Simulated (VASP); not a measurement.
# HfCl3 in VASP: single point with PBE

Aim: the single point of HfCl3 with PBE.

All numbers are computed with VASP 6.6.1; they aren't measurements. Logs are shortened: lines on timing, memory, paths and dates and some standing lists are left out, and cuts for length are marked.

### 1 The cell of the first run

The cell holds a molecule in a box, 4 atoms: a = 15.000 Å, b = 15.500 Å, c = 16.000 Å, α = 90.00°, β = 90.00°, γ = 90.00°.

### 2 Single point, PBE, collinear spin, ferromagnetic start

The input, INCAR:

```
SYSTEM = HfCl3
  PREC = Accurate
  ENCUT = 520
  EDIFF = 1E-6
  ISMEAR = 0
  SIGMA = 0.005
  LREAL = .False.
  LASPH = .True.
  NELM = 150
  ALGO = Normal
  ISIF = 2
  LWAVE = .False.
  LCHARG = .False.
  ISPIN = 2
  MAGMOM = 1 0 0 0
  LORBIT = 11
  LMAXMIX = 4
  GGA = PE
  NBANDS = 28
  ISYM = 0
```

The input, KPOINTS:

```
regular mesh
0
Gamma
  1 1 1
  0 0 0
```

The input, POSCAR:

```
HfCl3
1.0
   15.0000000000      0.0000000000      0.0000000000
    0.0000000000     15.5000000000      0.0000000000
    0.0000000000      0.0000000000     16.0000000000
Hf Cl
1 3
Direct
    0.4999968591      0.4999995738      0.4998361726
    0.6542530788      0.4994518350      0.4991336267
    0.4233796975      0.6295474831      0.5018830838
    0.4223703645      0.3710011079      0.4991471169
```

Potentials or basis: VASP PAW PBE potentials, release 64 (Hf_pv, Cl).

The run is started by

```bash
> cat potpaw_PBE.64/Hf_pv/POTCAR potpaw_PBE.64/Cl/POTCAR > POTCAR
> mpirun -np 1 vasp_gam > vasp.out
```

OUTCAR:

```text
SYSTEM = HfCl3
   PREC = Accurate
   ENCUT = 520
   EDIFF = 1E-6
   ISMEAR = 0
   LREAL = .False.
   LASPH = .True.
   NELM = 150
   ISIF = 2
   ISPIN = 2
   LORBIT = 11
   GGA = PE
   ISYM = 0

 ion  position               nearest neighbor table
   1  0.500  0.500  0.500-   4 2.31   3 2.31   2 2.31
   2  0.654  0.499  0.499-   1 2.31
   3  0.423  0.630  0.502-   1 2.31
   4  0.422  0.371  0.499-   1 2.31

IMPORTANT INFORMATION: All symmetrisations will be switched off!
NOSYMM: (Re-)initialisation of all symmetry stuff for point group C_1.

----------------------------------------------------------------------------------------

                                     Primitive cell

  volume of cell :    3720.0000

  direct lattice vectors                    reciprocal lattice vectors
    15.000000000  0.000000000  0.000000000     0.066666667  0.000000000  0.000000000
     0.000000000 15.500000000  0.000000000     0.000000000  0.064516129  0.000000000
     0.000000000  0.000000000 16.000000000     0.000000000  0.000000000  0.062500000

  length of vectors
    15.000000000 15.500000000 16.000000000     0.066666667  0.064516129  0.062500000

  position of ions in fractional coordinates (direct lattice)
     0.499996859  0.499999574  0.499836173
     0.654253079  0.499451835  0.499133627
     0.423379698  0.629547483  0.501883084
     0.422370364  0.371001108  0.499147117

  ion indices of the primitive-cell ions
   primitive index   ion index
                 1           1
                 2           2
                 3           3
                 4           4

----------------------------------------------------------------------------------------

 KPOINTS: regular mesh

Automatic generation of k-mesh.
 Grid dimensions read from file:
 generate k-points for:    1    1    1

 Generating k-lattice:

  Cartesian coordinates                     Fractional coordinates (reciprocal lattice)
     0.066666667  0.000000000  0.000000000     1.000000000  0.000000000  0.000000000
     0.000000000  0.064516129  0.000000000     0.000000000  1.000000000  0.000000000
     0.000000000  0.000000000  0.062500000     0.000000000  0.000000000  1.000000000

  Length of vectors
     0.066666667  0.064516129  0.062500000

  Shift w.r.t. Gamma in fractional coordinates (k-lattice)
[... 51 lines left out ...]
  Thomas-Fermi vector in A             =   1.228460
   LORBIT       =     11    0 simple, 1 ext, 2 COOP (PROOUT), +10 PAW based schemes
   GGA     = PE    functional components
   LHFCALC =     F    Hartree Fock is set to
   AEXX    =    0.0000 exact exchange contribution
   IVDW    =     0    specifies the selected vdW correction
   LEPSILON=     F    determine dielectric tensor
   LRPA    =     F    only Hartree local field effects (RPA)
 spin polarized calculation
 Gauss-broadening in eV      SIGMA  =   0.01
  energy-cutoff  :      520.00
  volume of cell :     3720.00
 maximum number of plane-waves:     50071
 NGX is ok and might be reduce to   112
   NGX = 55   NGY = 57   NGZ = 59

 number of electron      31.0000003 magnetization       1.0000000

 Free energy of the ion-electron system (eV)
  ---------------------------------------------------
  ext. energy  EPLUGINS =         0.00000000
  ---------------------------------------------------
  free energy    TOTEN  =       -20.54486657 eV

  energy without entropy =      -20.54486657  energy(sigma->0) =      -20.54486657

 E-fermi :  -4.7530     XC(G=0):  -0.5143

 val. band max:       -4.7971232788   @ k =   0.0000   0.0000   0.0000
 cond. band min:      -3.2017047801   @ k =   0.0000   0.0000   0.0000
 fundamental gap:      1.5954184988
 Fermi energy:        -4.7529768463

 spin component 1

 k-point     1 :       0.0000    0.0000    0.0000
  band No.  band energies     occupation
      1     -36.7729      1.00000
      2     -36.7729      1.00000
      3     -36.6950      1.00000
      4     -20.5342      1.00000
      5     -20.2423      1.00000
      6     -20.2420      1.00000
[... 19 lines left out ...]
     26       0.5936      0.00000
     27       0.6297      0.00000
 Fermi energy:        -4.7529768463

 spin component 2

 k-point     1 :       0.0000    0.0000    0.0000
  band No.  band energies     occupation
      1     -36.5856      1.00000
      2     -36.5855      1.00000
      3     -36.1264      1.00000
      4     -20.5409      1.00000
      5     -20.2517      1.00000
      6     -20.2513      1.00000
[... 19 lines left out ...]
     26       0.6635      0.00000
     27       0.7320      0.00000
 [bands above 27 left out]

------------------------ aborting loop because EDIFF is reached ----------------------------------------

  FORCE on cell =-STRESS in cart. coord.  units (eV):
  Direction    XX          YY          ZZ          XY          YZ          ZX
  --------------------------------------------------------------------------------------
  -------------------------------------------------------------------------------------
  Total       -0.3289761     -0.3305496     -0.0378608      0.0000664     -0.0031896      0.0017830
  in kB       -0.1416877     -0.1423654     -0.0163064      0.0000286     -0.0013737      0.0007679
  external PRESSURE =      -0.1001198 kB  Pullay stress =       0.0000000 kB

 VOLUME and BASIS-vectors are now :
 -----------------------------------------------------------------------------
  energy-cutoff  :      520.00
  volume of cell :     3720.00
      direct lattice vectors                 reciprocal lattice vectors
    15.000000000  0.000000000  0.000000000     0.066666667  0.000000000  0.000000000
     0.000000000 15.500000000  0.000000000     0.000000000  0.064516129  0.000000000
     0.000000000  0.000000000 16.000000000     0.000000000  0.000000000  0.062500000

 POSITION                                       TOTAL-FORCE (eV/Angst)
 -----------------------------------------------------------------------------------
      7.49995      7.74999      7.99738        -0.000041      0.000277      0.002691
      9.81380      7.74150      7.98614        -0.083694      0.000351     -0.000487
      6.35070      9.75799      8.03013         0.041566     -0.072869     -0.001694
      6.33556      5.75052      7.98635         0.042169      0.072241     -0.000509
 -----------------------------------------------------------------------------------
    total drift:                               -0.000382      0.000012     -0.000601

  FREE ENERGIE OF THE ION-ELECTRON SYSTEM (eV)
  ---------------------------------------------------
  free  energy   TOTEN  =       -20.5448665674 eV

  energy  without entropy=      -20.5448665674  energy(sigma->0) =      -20.54486657

 total charge

# of ion       s       p       d       tot
------------------------------------------
    1        0.356   6.364   1.513   8.233
    2        1.605   3.535   0.000   5.140
    3        1.605   3.535   0.000   5.140
    4        1.605   3.535   0.000   5.140
--------------------------------------------------
tot          5.171  16.968   1.513  23.652

 magnetization (x)

# of ion       s       p       d       tot
------------------------------------------
    1        0.097   0.010   0.464   0.571
    2        0.001  -0.014   0.000  -0.013
    3        0.001  -0.014   0.000  -0.013
    4        0.001  -0.014   0.000  -0.013
--------------------------------------------------
tot          0.099  -0.032   0.464   0.531
```

Wall time 10 min (1 thread of Intel Xeon Platinum 8488C (Sapphire Rapids), shared host); peak memory 3.5 GiB.

Results:

```
Free energy                                           : -20.5449 eV
Largest force                                         : 0.084 eV/Å
Gap between the frontier levels                       : 1.60 eV
Net moment                                            : 1.00 μB per cell
Site moments                                          : Hf +0.57; Cl -0.01 μB
Valence electrons inside the program's atomic spheres : Hf 8.23; Cl 5.14
```

Forces in eV/Å, atoms in the order of the input:
```
Hf   0.000  0.000  0.003
Cl  -0.084  0.000  0.000
Cl   0.042 -0.073 -0.002
Cl   0.042  0.072 -0.001
```

Caveat: spin-orbit coupling is left out, which moves the levels of the heavy elements.
